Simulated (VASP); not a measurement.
# Ni (Fm-3m) in VASP: notebook

Runs on Ni. Level: LDA. Tasks: single point.

Everything below comes from runs of VASP 6.6.1. Logs are shortened: lines on timing, memory, paths and dates and some standing lists are left out, and cuts for length are marked.

## 1. The cell of the first run

It takes space group Fm-3m (No. 225, cubic). The conventional cell has a = 3.524 Å, b = 3.524 Å, c = 3.524 Å, α = 90.00°, β = 90.00°, γ = 90.00°. Within 3.3 Å of Ni (site symmetry m-3m) lie 12 Ni at 2.49 Å.

## 2. Single point, LDA, collinear spin, ferromagnetic start

INCAR reads:

```
SYSTEM = Ni
PREC     = Accurate       ! precision mode
ENCUT    = 600            ! plane-wave cutoff, eV
EDIFF    = 1E-6           ! SCF threshold, eV
ISMEAR   = -1             ! smearing method
SIGMA    = 0.1            ! smearing width, eV
LREAL    = .FALSE.        ! projectors in reciprocal space
LASPH    = .TRUE.         ! aspherical terms in the spheres
NELM     = 200            ! most SCF steps
ALGO     = Normal         ! electronic algorithm
ISIF     = 2              ! what is computed and relaxed
LWAVE    = .FALSE.        ! write WAVECAR
LCHARG   = .FALSE.        ! write CHGCAR
ISPIN    = 2              ! spin polarisation
MAGMOM   = 1.5 1.5 1.5    ! initial moments
LORBIT   = 11             ! projections on sites
LMAXMIX  = 4              ! l up to which the mixer works
NBANDS   = 26             ! bands
GGA_COMPAT= .FALSE.
```

KPOINTS reads:

```
regular mesh
0
G
  14 14 5
  0 0 0
```

POSCAR reads:

```
Ni
1.0
    0.0000000000      1.7619350000      1.7619350000
   -1.7619350000      1.7619350000      0.0000000000
   -3.5238700000     -3.5238700000      3.5238700000
Ni
3
Direct
    0.0000000000      0.0000000000      0.0000000000
    0.3333333333      0.3333333333      0.3333333333
    0.6666666667      0.6666666667      0.6666666667
```

Potentials or basis: VASP PAW LDA potentials, release 64 (Ni).

The run is started by

```console
> cat potpaw_LDA.64/Ni/POTCAR > POTCAR
> mpirun -np 1 vasp_std > vasp.out
```

OUTCAR:

```text
SYSTEM = Ni
   PREC = Accurate
   ENCUT = 600
   EDIFF = 1E-6
   ISMEAR = -1
   LREAL = .FALSE.
   LASPH = .TRUE.
   NELM = 200
   ISIF = 2
   ISPIN = 2
   LORBIT = 11

 ion  position               nearest neighbor table
   1  0.000  0.000  0.000-   2 2.49   3 2.49   3 2.49   3 2.49   2 2.49   2 2.49
   2  0.333  0.333  0.333-   1 2.49   1 2.49   1 2.49   3 2.49   3 2.49   3 2.49
   3  0.667  0.667  0.667-   1 2.49   1 2.49   1 2.49   2 2.49   2 2.49   2 2.49

  LATTYP: Found a hexagonal cell.
 ALAT       =     2.4917523730
 C/A-ratio  =     2.4494897428

  Lattice vectors:

 A1 = (   1.7619350000,  -1.7619350000,   0.0000000000)
 A2 = (   0.0000000000,   1.7619350000,   1.7619350000)
 A3 = (  -3.5238700000,  -3.5238700000,   3.5238700000)

Analysis of symmetry for initial positions (statically):
=====================================================================
 Subroutine PRICEL returns following result:

  LATTYP: Found a face centered cubic cell.
 ALAT       =     3.5238699998

  Lattice vectors:

 A1 = (   0.0000000002,  -1.7619350000,   1.7619349998)
 A2 = (  -1.7619349998,   0.0000000000,   1.7619349998)
 A3 = (  -1.7619350004,  -1.7619350000,   0.0000000004)

   3 primitive cells build up your supercell.

 Routine SETGRP: Setting up the symmetry group for a
 hexagonal supercell.

 Subroutine GETGRP returns: Found 12 space group operations
 (whereof 12 operations were pure point group operations)
 out of a pool of 24 trial point group operations.

The static configuration has the point symmetry D_3d.

Analysis of symmetry for dynamics (positions and initial velocities):
=====================================================================
 Subroutine PRICEL returns following result:

  LATTYP: Found a face centered cubic cell.
 ALAT       =     3.5238699998

  Lattice vectors:

 A1 = (   0.0000000002,  -1.7619350000,   1.7619349998)
 A2 = (  -1.7619349998,   0.0000000000,   1.7619349998)
 A3 = (  -1.7619350004,  -1.7619350000,   0.0000000004)

   3 primitive cells build up your supercell.

 Routine SETGRP: Setting up the symmetry group for a
 hexagonal supercell.

 Subroutine GETGRP returns: Found 12 space group operations
 (whereof 12 operations were pure point group operations)
 out of a pool of 24 trial point group operations.

The dynamic configuration has the point symmetry D_3d.

Analysis of structural, dynamic, and magnetic symmetry:
=====================================================================
 Subroutine PRICEL returns following result:

  LATTYP: Found a face centered cubic cell.
 ALAT       =     3.5238699998

  Lattice vectors:

 A1 = (   0.0000000002,  -1.7619350000,   1.7619349998)
 A2 = (  -1.7619349998,   0.0000000000,   1.7619349998)
 A3 = (  -1.7619350004,  -1.7619350000,   0.0000000004)

   3 primitive cells build up your supercell.

 Routine SETGRP: Setting up the symmetry group for a
 hexagonal supercell.

 Subroutine GETGRP returns: Found 12 space group operations
 (whereof 12 operations were pure point group operations)
 out of a pool of 24 trial point group operations.

The overall configuration has the point symmetry D_3d.

 Subroutine INISYM returns: Found 12 space group operations
 (whereof 12 operations are pure point group operations),
 and found     3 'primitive' translations

----------------------------------------------------------------------------------------

                                     Primitive cell

  volume of cell :      10.9396

  direct lattice vectors                    reciprocal lattice vectors
     0.000000000 -1.761935000  1.761935000     0.283778914 -0.283778914  0.283778914
    -1.761935000  0.000000000  1.761935000    -0.283778913  0.283778914  0.283778914
    -1.761935000 -1.761935000  0.000000000    -0.283778914 -0.283778914 -0.283778914

  length of vectors
     2.491752373  2.491752373  2.491752373     0.491519496  0.491519496  0.491519496

  position of ions in fractional coordinates (direct lattice)
     0.000000000  0.000000000  0.000000000

  ion indices of the primitive-cell ions
   primitive index   ion index
                 1           1

----------------------------------------------------------------------------------------

 KPOINTS: regular mesh

Automatic generation of k-mesh.
 Grid dimensions read from file:
 generate k-points for:   14   14    5

 Generating k-lattice:

  Cartesian coordinates                     Fractional coordinates (reciprocal lattice)
     0.013513282  0.013513282  0.027026563     0.071428571  0.000000000  0.000000000
    -0.027026563  0.013513282 -0.013513282     0.000000000  0.071428571  0.000000000
    -0.018918594 -0.018918594  0.018918594     0.000000000  0.000000000  0.200000000

  Length of vectors
     0.033100645  0.033100645  0.032767966

  Shift w.r.t. Gamma in fractional coordinates (k-lattice)
     0.000000000  0.000000000  0.000000000

 Subroutine IBZKPT returns following result:
 ===========================================

[... 64 lines left out ...]
  energy-cutoff  :      600.00
  volume of cell :       32.82
 maximum number of plane-waves:      1114
   NGX =  9   NGY =  9   NGZ = 25

 number of electron      30.0000006 magnetization       1.6839548

 Free energy of the ion-electron system (eV)
  ---------------------------------------------------
  ext. energy  EPLUGINS =         0.00000000
  ---------------------------------------------------
  free energy    TOTEN  =       -19.66017173 eV

  energy without entropy =      -19.48273389  energy(sigma->0) =      -19.57145281

 E-fermi :   8.9288     XC(G=0): -13.5796

 val. band max:        8.9286408944   @ k =  -0.4286   0.1429   0.2000
 cond. band min:       8.9308122685   @ k =   0.4286   0.0714   0.2000
 fundamental gap:      0.0021713741
 Fermi energy:         8.9287864246

 spin component 1

 k-point     1 :       0.0000    0.0000    0.0000
  band No.  band energies     occupation
      1       0.0043      1.00000
      2       3.4351      1.00000
      3       3.4351      1.00000
      4       6.6325      1.00000
      5       6.6325      1.00000
      6       6.6434      1.00000
[... 18 lines left out ...]
     25      33.7555      0.00000
     26      33.7555      0.00000

 k-point     2 :       0.0714    0.0000    0.0000
  band No.  band energies     occupation
      1       0.1809      1.00000
      2       3.5728      1.00000
      3       3.5764      1.00000
      4       6.4464      1.00000
      5       6.4785      1.00000
      6       6.5928      1.00000
[... 18 lines left out ...]
     25      33.3176      0.00000
[... 608 lines left out ...]
     25      25.9383      0.00000
     26      25.9383      0.00000

 k-point    24 :      -0.3571    0.2857    0.0000
  band No.  band energies     occupation
      1       5.2210      1.00000
      2       5.3963      1.00000
      3       5.3963      1.00000
      4       5.4520      1.00000
      5       5.6958      1.00000
      6       5.6958      1.00000
[... 18 lines left out ...]
     25      26.6478      0.00000
     26      27.8672      0.00000

 [... further k-points ...]

 spin component 2

 k-point     1 :       0.0000    0.0000    0.0000
  band No.  band energies     occupation
      1       0.0409      1.00000
      2       3.5767      1.00000
      3       3.5767      1.00000
      4       7.0058      1.00000
      5       7.0058      1.00000
      6       7.2126      1.00000
[... 18 lines left out ...]
     25      33.8788      0.00000
     26      33.8788      0.00000

 k-point     2 :       0.0714    0.0000    0.0000
  band No.  band energies     occupation
      1       0.2177      1.00000
      2       3.7167      1.00000
      3       3.7199      1.00000
      4       6.8480      1.00000
      5       6.8802      1.00000
      6       7.1579      1.00000
[... 18 lines left out ...]
     25      33.3494      0.00000
[... 608 lines left out ...]
     25      26.0479      0.00000
     26      26.0479      0.00000

 k-point    24 :      -0.3571    0.2857    0.0000
  band No.  band energies     occupation
      1       5.6394      1.00000
      2       5.8184      1.00000
      3       5.8184      1.00000
      4       5.8509      1.00000
      5       6.0631      1.00000
      6       6.0631      1.00000
[... 18 lines left out ...]
     25      26.7467      0.00000
     26      27.9781      0.00000

 [... further k-points ...]

------------------------ aborting loop because EDIFF is reached ----------------------------------------

  FORCE on cell =-STRESS in cart. coord.  units (eV):
  Direction    XX          YY          ZZ          XY          YZ          ZX
  --------------------------------------------------------------------------------------
  -------------------------------------------------------------------------------------
  Total       -3.5987576     -3.5987576     -3.5987576      0.0107391     -0.0107391     -0.0107391
  in kB     -175.6880708   -175.6880708   -175.6880708      0.5242711     -0.5242711     -0.5242711
  external PRESSURE =    -175.6880708 kB  Pullay stress =       0.0000000 kB

 VOLUME and BASIS-vectors are now :
 -----------------------------------------------------------------------------
  energy-cutoff  :      600.00
  volume of cell :       32.82
      direct lattice vectors                 reciprocal lattice vectors
     0.000000000  1.761935000  1.761935000     0.189185942  0.189185942  0.378371885
    -1.761935000  1.761935000  0.000000000    -0.378371885  0.189185942 -0.189185942
    -3.523870000 -3.523870000  3.523870000    -0.094592971 -0.094592971  0.094592971

 POSITION                                       TOTAL-FORCE (eV/Angst)
 -----------------------------------------------------------------------------------
      0.00000      0.00000      0.00000         0.000000      0.000000     -0.000000
     -1.76193      0.00000      1.76193         0.000000     -0.000000     -0.000000
     -3.52387      0.00000      3.52387        -0.000000      0.000000      0.000000
 -----------------------------------------------------------------------------------
    total drift:                                0.000000      0.000000      0.000000

  FREE ENERGIE OF THE ION-ELECTRON SYSTEM (eV)
  ---------------------------------------------------
  free  energy   TOTEN  =       -19.6601717324 eV

  energy  without entropy=      -19.4827338858  energy(sigma->0) =      -19.57145281

 total charge

# of ion       s       p       d       tot
------------------------------------------
    1        0.496   0.490   8.324   9.311
    2        0.496   0.490   8.324   9.311
    3        0.496   0.490   8.324   9.311
--------------------------------------------------
tot          1.489   1.471  24.973  27.933

 magnetization (x)

# of ion       s       p       d       tot
------------------------------------------
    1       -0.005  -0.017   0.589   0.567
    2       -0.005  -0.017   0.589   0.567
    3       -0.005  -0.017   0.589   0.567
--------------------------------------------------
tot         -0.016  -0.052   1.768   1.700
```

Wall time 6.1 min (1 thread of Oxide Virtual Turin-like, shared host); peak memory 0.22 GiB.

Results:

- Free energy: -19.6602 eV
- Pressure: -17.6 GPa
- Net moment: 1.68 μB per cell
- Site moments: Ni +0.57 μB
- Valence electrons inside the program's atomic spheres: Ni 9.31

Stress tensor (GPa, compression positive):
```
-17.57   0.05  -0.05
  0.05 -17.57  -0.05
 -0.05  -0.05 -17.57
```

Levels at points of the mesh, in eV from the Fermi level:
Spin up:
```
           k point  band 14  band 15  band 16  band 17  band 18  band 19
(0.00, 0.00, 0.00)    -1.15    -0.81    -0.81    -0.81    -0.81    10.52
(0.50, 0.00, 0.00)    -0.31    -0.31     1.75     1.75     2.47     6.86
```
Spin down:
| k point | band 10 | band 11 | band 12 | band 13 | band 14 | band 15 | band 16 | band 17 | band 18 | band 19 |
| --- | --- | --- | --- | --- | --- | --- | --- | --- | --- | --- |
| (0.00, 0.00, 0.00) | -1.62 | -1.62 | -1.62 | -0.62 | -0.62 | -0.22 | -0.22 | -0.22 | -0.22 | 10.73 |
| (0.50, 0.00, 0.00) | -1.35 | 0.12 | 0.17 | 0.17 | 0.34 | 0.34 | 2.08 | 2.08 | 2.51 | 7.13 |

Caveat: the cell stands under tension.

## 3. Single point, LDA, collinear spin, ferromagnetic start

INCAR reads:

```
  ALGO = Normal
  EDIFF = 1E-6
  ENCUT = 600
  GGA = CA
  GGA_COMPAT = False
  ISIF = 2
  ISMEAR = -1
  ISPIN = 2
  LASPH = True
  LCHARG = False
  LMAXMIX = 4
  LORBIT = 11
  LREAL = False
  LWAVE = False
  MAGMOM = 0.6 0.6 0.6
  NBANDS = 26
  NELM = 200
  PREC = Accurate
  SIGMA = 0.1
```

KPOINTS reads:

```
k-points
0
Gamma
  14 14 5
```

POSCAR is that of step 2.

Potentials or basis: VASP PAW LDA potentials, release 64 (Ni).

The run is started by

```console
> cat potpaw_LDA.64/Ni/POTCAR > POTCAR
> mpirun -np 1 vasp_std > vasp.out
```

Wall time 5 min (1 thread of Oxide Virtual Turin-like, shared host); peak memory 0.22 GiB.

The run converged. Its results:

```
Free energy                                           : -19.6602 eV
Pressure                                              : -17.6 GPa
Net moment                                            : 1.68 μB per cell
Site moments                                          : Ni +0.57 μB
Valence electrons inside the program's atomic spheres : Ni 9.31
```

Stress tensor (GPa, compression positive):
```
-17.62   0.05  -0.05
  0.05 -17.62  -0.05
 -0.05  -0.05 -17.62
```

Levels at points of the mesh, in eV from the Fermi level:
Spin up:
```csv
k point,band 13,band 14,band 15,band 16,band 17,band 18,band 19,band 20
"(0.00, 0.00, 0.00)",-1.15,-1.15,-0.81,-0.81,-0.81,-0.81,10.52,10.52
"(0.50, 0.00, 0.00)",-0.44,-0.31,-0.31,1.75,1.75,2.47,6.86,6.86
```
Spin down:
```csv
k point,band 12,band 13,band 14,band 15,band 16,band 17
"(0.00, 0.00, 0.00)",-1.62,-0.62,-0.62,-0.22,-0.22,-0.22
"(0.50, 0.00, 0.00)",0.17,0.17,0.34,0.34,2.08,2.08
```

Caveat: the cell stands under tension.

## 4. Single point, LDA, collinear spin, ferrimagnetic start

INCAR reads:

```
PREC     = Accurate       # precision mode
ENCUT    = 600            # plane-wave cutoff, eV
EDIFF    = 1E-6           # SCF threshold, eV
ISMEAR   = -1             # smearing method
SIGMA    = 0.1            # smearing width, eV
LREAL    = False          # projectors in reciprocal space
LASPH    = True           # aspherical terms in the spheres
NELM     = 200            # most SCF steps
ALGO     = Normal         # electronic algorithm
ISIF     = 2              # what is computed and relaxed
LWAVE    = False          # write WAVECAR
LCHARG   = False          # write CHGCAR
ISPIN    = 2              # spin polarisation
MAGMOM   = 0.6 0.6 -0.6   # initial moments
LORBIT   = 11             # projections on sites
LMAXMIX  = 4              # l up to which the mixer works
GGA      = CA             # functional
NBANDS   = 26             # bands
GGA_COMPAT= False
```

KPOINTS reads:

```
Automatic mesh
0
Gamma
  14 14 5
```

POSCAR is that of step 3.

The run is started by

```console
> cat potpaw_LDA.64/Ni/POTCAR > POTCAR
> mpirun -np 1 vasp_std > vasp.out
```

Wall time 8 min (1 thread of Oxide Virtual Turin-like, shared host); peak memory 0.22 GiB.

The run converged. Its results:

| Item | Value |
| --- | --- |
| Free energy | -19.6602 eV |
| Pressure | -17.6 GPa |
| Net moment | 1.68 μB per cell |
| Site moments | Ni +0.57 μB |
| Valence electrons inside the program's atomic spheres | Ni 9.31 |

Stress tensor (GPa, compression positive):
```
-17.59   0.05  -0.05
  0.05 -17.59  -0.05
 -0.05  -0.05 -17.59
```

Levels at points of the mesh, in eV from the Fermi level:
Spin up:
| k point | band 12 | band 13 | band 14 | band 15 | band 16 | band 17 | band 18 | band 19 | band 20 | band 21 |
| --- | --- | --- | --- | --- | --- | --- | --- | --- | --- | --- |
| (0.00, 0.00, 0.00) | -2.15 | -1.15 | -1.15 | -0.81 | -0.81 | -0.81 | -0.81 | 10.52 | 10.52 | 23.10 |
| (0.50, 0.00, 0.00) | -0.44 | -0.44 | -0.31 | -0.31 | 1.75 | 1.75 | 2.47 | 6.86 | 6.86 | 9.25 |
Spin down:
| k point | band 11 | band 12 | band 13 | band 14 | band 15 | band 16 | band 17 | band 18 |
| --- | --- | --- | --- | --- | --- | --- | --- | --- |
| (0.00, 0.00, 0.00) | -1.62 | -1.62 | -0.62 | -0.62 | -0.22 | -0.22 | -0.22 | -0.22 |
| (0.50, 0.00, 0.00) | 0.12 | 0.17 | 0.17 | 0.34 | 0.34 | 2.08 | 2.08 | 2.51 |

Caveat: the cell stands under tension.

## 5. Single point, LDA, collinear spin, ferrimagnetic start

INCAR reads:

```
PREC = Accurate
ENCUT = 600
EDIFF = 1E-6
ISMEAR = -1
SIGMA = 0.1
LREAL = F
LASPH = T
NELM = 200
ALGO = Normal
ISIF = 2
LWAVE = F
LCHARG = T
ISPIN = 2
MAGMOM = 0.6 0.6 -0.6
LORBIT = 11
LMAXMIX = 4
LELF = T
LVHAR = T
NBANDS = 26
GGA_COMPAT = F
```

KPOINTS is that of step 4.

POSCAR is that of step 4.

The run is started by

```console
> cat potpaw_LDA.64/Ni/POTCAR > POTCAR
> mpirun -np 1 vasp_std > vasp.out
```

It took 6.3 min on 1 thread of Oxide Virtual Turin-like, shared host; peak memory 0.21 GiB.

Results (log left out):

```yaml
Free_energy: -19.6602 eV
Pressure: -17.6 GPa
Net_moment: 1.68 μB per cell
Site_moments: Ni +0.57 μB
Valence_electrons_inside_the_program's_atomic_spheres: Ni 9.31
```

Stress tensor (GPa, compression positive):
```
-17.59   0.05  -0.05
  0.05 -17.59  -0.05
 -0.05  -0.05 -17.59
```

Levels at points of the mesh, in eV from the Fermi level:
Spin up:
```tsv
k point	band 12	band 13	band 14	band 15	band 16	band 17	band 18	band 19	band 20	band 21
(0.00, 0.00, 0.00)	-2.15	-1.15	-1.15	-0.81	-0.81	-0.81	-0.81	10.52	10.52	23.10
(0.50, 0.00, 0.00)	-0.44	-0.44	-0.31	-0.31	1.75	1.75	2.47	6.86	6.86	9.25
```
Spin down:
| k point | band 10 | band 11 | band 12 | band 13 | band 14 | band 15 | band 16 | band 17 | band 18 | band 19 |
| --- | --- | --- | --- | --- | --- | --- | --- | --- | --- | --- |
| (0.00, 0.00, 0.00) | -1.62 | -1.62 | -1.62 | -0.62 | -0.62 | -0.22 | -0.22 | -0.22 | -0.22 | 10.73 |
| (0.50, 0.00, 0.00) | -1.35 | 0.12 | 0.17 | 0.17 | 0.34 | 0.34 | 2.08 | 2.08 | 2.51 | 7.13 |

Caveat: the cell stands under tension.
